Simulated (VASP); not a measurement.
# CmTe (P6_3/mmc) in VASP: single point with PBEsol

Aim: the single point of CmTe with PBEsol.

Program: VASP 6.6.1. These are calculated values, not measurements. Logs are shortened: lines on timing, memory, paths and dates and some standing lists are left out, and cuts for length are marked.

## (1) The cell of the first run

It takes space group P6_3/mmc (No. 194, hexagonal). Conventional cell: a = 4.188 Å, b = 4.188 Å, c = 7.730 Å, α = 90.00°, β = 90.00°, γ = 120.00°. Cm (site symmetry -6m2) has 6 Te at 3.10 Å and 6 Cm at 4.19 Å within 4.2 Å. Te (site symmetry -3m) has 6 Cm at 3.10 Å and 8 Te at 3.87 to 4.19 Å within 4.2 Å.

## (2) Single point, PBEsol, collinear spin

The input, POSCAR:

```
CmTe
1.0
    4.1882564726      0.0000000000      0.0000000000
   -2.0941282363      3.6271365028      0.0000000000
    0.0000000000      0.0000000000      7.7302598222
Cm Te
2 2
Direct
    0.3333333333      0.6666666667      0.2500000000
    0.6666666667      0.3333333333      0.7500000000
    0.0000000000      0.0000000000      0.0000000000
    0.0000000000      0.0000000000      0.5000000000
```

The input, INCAR.step1:

```
  ALGO = Normal
  EDIFF = 1E-6
  ENCUT = 520
  GGA = PS
  ISIF = 2
  ISMEAR = 0
  ISPIN = 2
  LASPH = True
  LCHARG = True
  LMAXMIX = 6
  LREAL = False
  LWAVE = False
  MAGMOM = 7.24 7.24 0 0
  NBANDS = 36
  NELM = 150
  PREC = Accurate
  SIGMA = 0.05
```

The input, KPOINTS.step1:

```
k-points
0
Gamma
  8 8 4
```

The input, INCAR.step2:

```
  ALGO = Normal
  EDIFF = 1E-6
  ENCUT = 520
  GGA = PS
  ICHARG = 11
  ISIF = 2
  ISMEAR = -5
  ISPIN = 2
  LASPH = True
  LCHARG = False
  LMAXMIX = 6
  LORBIT = 11
  LREAL = False
  LWAVE = False
  MAGMOM = 7.24 7.24 0 0
  NBANDS = 36
  NEDOS = 2001
  NELM = 150
  PREC = Accurate
  SIGMA = 0.05
```

The input, KPOINTS.step2:

```
k-points
0
Gamma
  12 12 6
```

Potentials or basis: VASP PAW PBE potentials, release 64 (Cm, Te).

Started as:

```
$ cat potpaw_PBE.64/Cm/POTCAR potpaw_PBE.64/Te/POTCAR > POTCAR
$ cp INCAR.step1 INCAR
$ cp KPOINTS.step1 KPOINTS
$ mpirun -np 1 vasp_std > vasp.out
$ cp INCAR.step2 INCAR
$ cp KPOINTS.step2 KPOINTS
$ mpirun -np 1 vasp_std > vasp.out
```

OUTCAR:

```text
EDIFF = 1E-6
   ENCUT = 520
   GGA = PS
   ICHARG = 11
   ISIF = 2
   ISMEAR = -5
   ISPIN = 2
   LASPH = True
   LORBIT = 11
   LREAL = False
   NELM = 150
   PREC = Accurate

 ion  position               nearest neighbor table
   1  0.333  0.667  0.250-   3 3.10   4 3.10   3 3.10   4 3.10   3 3.10   4 3.10
   2  0.667  0.333  0.750-   3 3.10   4 3.10   3 3.10   4 3.10   3 3.10   4 3.10
   3  0.000  0.000  0.000-   1 3.10   2 3.10   1 3.10   2 3.10   2 3.10   1 3.10
   4  0.000  0.000  0.500-   1 3.10   2 3.10   1 3.10   2 3.10   2 3.10   1 3.10

  LATTYP: Found a hexagonal cell.
 ALAT       =     4.1882564726
 C/A-ratio  =     1.8456987705

  Lattice vectors:

 A1 = (   4.1882564726,   0.0000000000,   0.0000000000)
 A2 = (  -2.0941282363,   3.6271365028,   0.0000000000)
 A3 = (   0.0000000000,   0.0000000000,   7.7302598222)

Analysis of symmetry for initial positions (statically):
=====================================================================
 Subroutine PRICEL returns:
 Original cell was already a primitive cell.

 Routine SETGRP: Setting up the symmetry group for a
 hexagonal supercell.

 Subroutine GETGRP returns: Found 24 space group operations
 (whereof 12 operations were pure point group operations)
 out of a pool of 24 trial point group operations.

The static configuration has the point symmetry D_3d.
 The point group associated with its full space group is D_6h.

Analysis of symmetry for dynamics (positions and initial velocities):
=====================================================================
 Subroutine PRICEL returns:
 Original cell was already a primitive cell.

 Routine SETGRP: Setting up the symmetry group for a
 hexagonal supercell.

 Subroutine GETGRP returns: Found 24 space group operations
 (whereof 12 operations were pure point group operations)
 out of a pool of 24 trial point group operations.

The dynamic configuration has the point symmetry D_3d.
 The point group associated with its full space group is D_6h.

Analysis of structural, dynamic, and magnetic symmetry:
=====================================================================
 Subroutine PRICEL returns:
 Original cell was already a primitive cell.

 Routine SETGRP: Setting up the symmetry group for a
 hexagonal supercell.

 Subroutine GETGRP returns: Found 24 space group operations
 (whereof 12 operations were pure point group operations)
 out of a pool of 24 trial point group operations.

The overall configuration has the point symmetry D_3d.
 The point group associated with its full space group is D_6h.

 Subroutine INISYM returns: Found 24 space group operations
 (whereof 12 operations are pure point group operations),
 and found     1 'primitive' translations

----------------------------------------------------------------------------------------

                                     Primitive cell

  volume of cell :     117.4333

  direct lattice vectors                    reciprocal lattice vectors
     4.188256473  0.000000000  0.000000000     0.238762838  0.137849789  0.000000000
    -2.094128236  3.627136503  0.000000000     0.000000000  0.275699577  0.000000000
     0.000000000  0.000000000  7.730259822     0.000000000  0.000000000  0.129361758

  length of vectors
     4.188256473  4.188256473  7.730259822     0.275699577  0.275699577  0.129361758

  position of ions in fractional coordinates (direct lattice)
     0.333333333  0.666666667  0.250000000
     0.666666667  0.333333333  0.750000000
     0.000000000  0.000000000  0.000000000
     0.000000000  0.000000000  0.500000000

  ion indices of the primitive-cell ions
   primitive index   ion index
                 1           1
                 2           2
                 3           3
                 4           4

----------------------------------------------------------------------------------------

 KPOINTS: k-points

Automatic generation of k-mesh.
 Grid dimensions read from file:
 generate k-points for:   12   12    6

 Generating k-lattice:

  Cartesian coordinates                     Fractional coordinates (reciprocal lattice)
     0.019896903  0.011487482  0.000000000     0.083333333  0.000000000  0.000000000
     0.000000000  0.022974965  0.000000000     0.000000000  0.083333333  0.000000000
     0.000000000  0.000000000  0.021560293     0.000000000  0.000000000  0.166666667

  Length of vectors
     0.022974965  0.022974965  0.021560293

  Shift w.r.t. Gamma in fractional coordinates (k-lattice)
     0.000000000  0.000000000  0.000000000

 TETIRR: Found    879 inequivalent tetrahedra from     5184

 Subroutine IBZKPT returns following result:
 ===========================================

 Found     76 irreducible k-points:

 Following reciprocal coordinates:
            Coordinates               Weight
  0.000000  0.000000  0.000000      1.000000
  0.083333  0.000000  0.000000      6.000000
  0.166667 -0.000000  0.000000      6.000000
  0.250000  0.000000  0.000000      6.000000
  0.333333  0.000000  0.000000      6.000000
  0.416667  0.000000  0.000000      6.000000
[... 16 lines left out ...]
  0.250000  0.000000  0.166667     12.000000
  0.333333  0.000000  0.166667     12.000000
 [... further k-points ...]
   k-points           NKPTS =     76   k-points in BZ     NKDIM =     76   number of bands    NBANDS=     36
   number of dos      NEDOS =   2001   number of ions     NIONS =      4
   total plane-waves  NPLWV =  61440
   dimension x,y,z NGX =    32 NGY =   32 NGZ =   60
   dimension x,y,z NGXF=    64 NGYF=   64 NGZF=  120
   ions per type =               2   2
   NGX,Y,Z   is equivalent  to a cutoff of  12.70, 12.70, 12.90 a.u.
   NGXF,Y,Z  is equivalent  to a cutoff of  25.40, 25.40, 25.81 a.u.
 SYSTEM =  unknown system
   PREC   = accura    normal or accurate (medium, high low for compatibility)
   ISTART =      0    job   : 0-new  1-cont  2-samecut
   ICHARG =     11    charge: 1-file 2-atom 10-const
   ISPIN  =      2    spin polarized calculation?
   LNONCOLLINEAR =      F non collinear calculations
   LSORBIT =      F    spin-orbit coupling
   LASPH  =      T    aspherical Exc in radial PAW
   ENCUT  =  520.0 eV  38.22 Ry    6.18 a.u.   7.79  7.79 14.37*2*pi/ulx,y,z
   NELM   =    150;   NELMIN=  2; NELMDL=  0     # of ELM steps
   EDIFF  = 0.1E-05   stopping-criterion for ELM
   LREAL  =      F    real-space projection
   EDIFFG = 0.1E-04   stopping-criterion for IOM
   NSW    =      0    number of steps for IOM
   IBRION =     -1    ionic relax: 0-MD 1-quasi-New 2-CG
   NFREE  =      0    steps in history (QN), initial steepest desc. (CG)
   ISIF   =      2    stress and relaxation
   ISYM   =      2    0-nonsym 1-usesym 2-fastsym
   POTIM  = 0.5000    time-step for ionic-motion
   TEBEG  =    0.0;   TEEND  =   0.0 temperature during run
   PSTRESS=    0.0 pullay stress
   NELECT =      48.0000    total number of electrons
   NUPDOWN=      -1.0000    fix difference up-down
   EMIN   =  10.00;   EMAX   =-10.00  energy-range for DOS
   EFERMI =   0.00;   METHOD = LEGACY
   ISMEAR =    -5;   SIGMA  =   0.05  broadening in eV -4-tet -1-fermi 0-gaus
   EFERMI_NEDOS =   21; number of points for ismear=-14 and -15
   IALGO  =     38    algorithm
   IMIX   =      4    mixing-type and parameters
     AMIX     =   0.40;   BMIX     =  1.00
     AMIX_MAG =   1.60;   BMIX_MAG =  1.00
  volume/ion in A,a.u.               =      29.36       198.12
  Fermi-wavevector in a.u.,A,eV,Ry     =   1.214949  2.295921 20.083584  1.476102
  Thomas-Fermi vector in A             =   2.350352
   LORBIT       =     11    0 simple, 1 ext, 2 COOP (PROOUT), +10 PAW based schemes
   GGA     = PS    functional components
   LHFCALC =     F    Hartree Fock is set to
   AEXX    =    0.0000 exact exchange contribution
   IVDW    =     0    specifies the selected vdW correction
   LEPSILON=     F    determine dielectric tensor
   LRPA    =     F    only Hartree local field effects (RPA)
 spin polarized calculation
 Fermi weights with tetrahedron method with Bloechl corrections
  energy-cutoff  :      520.00
  volume of cell :      117.43
 maximum number of plane-waves:      3185
 NGX is ok and might be reduce to    32

 number of electron      48.0000000 magnetization      13.7951971

 Free energy of the ion-electron system (eV)
  ---------------------------------------------------
  ext. energy  EPLUGINS =         0.00000000
  ---------------------------------------------------
  free energy    TOTEN  =       -47.80494755 eV

  energy without entropy =      -47.80494755  energy(sigma->0) =      -47.80494755

 E-fermi :   9.3225     XC(G=0): -10.5538

 val. band max:        9.3335090793   @ k =   0.4167   0.1667   0.5000
 cond. band min:       9.2296893431   @ k =   0.3333   0.0833   0.5000
 fundamental gap:     -0.1038197362
 Fermi energy:         9.3224693366

 spin component 1

 k-point     1 :       0.0000    0.0000    0.0000
  band No.  band energies     occupation
      1     -43.1429      1.00000
      2     -43.1413      1.00000
      3     -13.2880      1.00000
      4     -13.0917      1.00000
      5     -12.9460      1.00000
      6     -12.9460      1.00000
[... 925 lines left out ...]
     35      11.5112      0.00000
     36      11.7677      0.00000

 [... further k-points ...]

 spin component 2

 k-point     1 :       0.0000    0.0000    0.0000
  band No.  band energies     occupation
      1     -39.5584      1.00000
      2     -39.5561      1.00000
      3     -10.8266      1.00000
      4     -10.5045      1.00000
      5     -10.3292      1.00000
      6     -10.3292      1.00000
[... 925 lines left out ...]
     35      12.6113      0.00000
     36      12.6959      0.00000

 [... further k-points ...]

------------------------ aborting loop because EDIFF is reached ----------------------------------------

  FORCE on cell =-STRESS in cart. coord.  units (eV):
  Direction    XX          YY          ZZ          XY          YZ          ZX
  --------------------------------------------------------------------------------------
  -------------------------------------------------------------------------------------
  Total       -0.5259815     -0.5259815     -0.3835383      0.0000000      0.0000000     -0.0000000
  in kB       -7.1761210     -7.1761210     -5.2327266      0.0000000      0.0000000     -0.0000000
  external PRESSURE =      -6.5283229 kB  Pullay stress =       0.0000000 kB

 VOLUME and BASIS-vectors are now :
 -----------------------------------------------------------------------------
  energy-cutoff  :      520.00
  volume of cell :      117.43
      direct lattice vectors                 reciprocal lattice vectors
     4.188256473  0.000000000  0.000000000     0.238762838  0.137849789  0.000000000
    -2.094128236  3.627136503  0.000000000     0.000000000  0.275699577  0.000000000
     0.000000000  0.000000000  7.730259822     0.000000000  0.000000000  0.129361758

 POSITION                                       TOTAL-FORCE (eV/Angst)
 -----------------------------------------------------------------------------------
     -0.00000      2.41809      1.93256        -0.000000      0.000000     -0.000000
      2.09413      1.20905      5.79769         0.000000     -0.000000      0.000000
      0.00000      0.00000      0.00000        -0.000000      0.000000     -0.000000
      0.00000      0.00000      3.86513        -0.000000      0.000000     -0.000000
 -----------------------------------------------------------------------------------
    total drift:                               -0.000000      0.000000     -0.000000

  FREE ENERGIE OF THE ION-ELECTRON SYSTEM (eV)
  ---------------------------------------------------
  free  energy   TOTEN  =       -47.8049475518 eV

  energy  without entropy=      -47.8049475518  energy(sigma->0) =      -47.80494755

 total charge

# of ion       s       p       d       f       tot
--------------------------------------------------
    1        2.144   6.215   0.749   7.080  16.188
    2        2.144   6.215   0.749   7.080  16.188
    3        1.340   2.123   0.046   0.000   3.510
    4        1.340   2.123   0.046   0.000   3.510
--------------------------------------------------
tot          6.969  16.676   1.590  14.160  39.396

 magnetization (x)

# of ion       s       p       d       f       tot
--------------------------------------------------
    1        0.022  -0.106   0.141   6.583   6.641
    2        0.022  -0.106   0.141   6.583   6.641
    3       -0.006  -0.034   0.005   0.000  -0.035
    4       -0.006  -0.034   0.005   0.000  -0.035
--------------------------------------------------
tot          0.034  -0.280   0.292  13.166  13.212
```

Run time: 13 min. Hardware: 1 thread of Intel Xeon Platinum 8488C (Sapphire Rapids), shared host; peak memory 0.63 GiB.

Results:

```
Net moment                                            : 13.80 μB per cell
Site moments                                          : Cm +6.64; Te -0.04 μB
Valence electrons inside the program's atomic spheres : Cm 16.19; Te 3.51
```

Caveat: the magnetic or orbital state may not be the lowest; the PAW data sets were made with another functional, which shifts forces and pressure a little; spin-orbit coupling is left out, which moves the levels of the heavy elements.
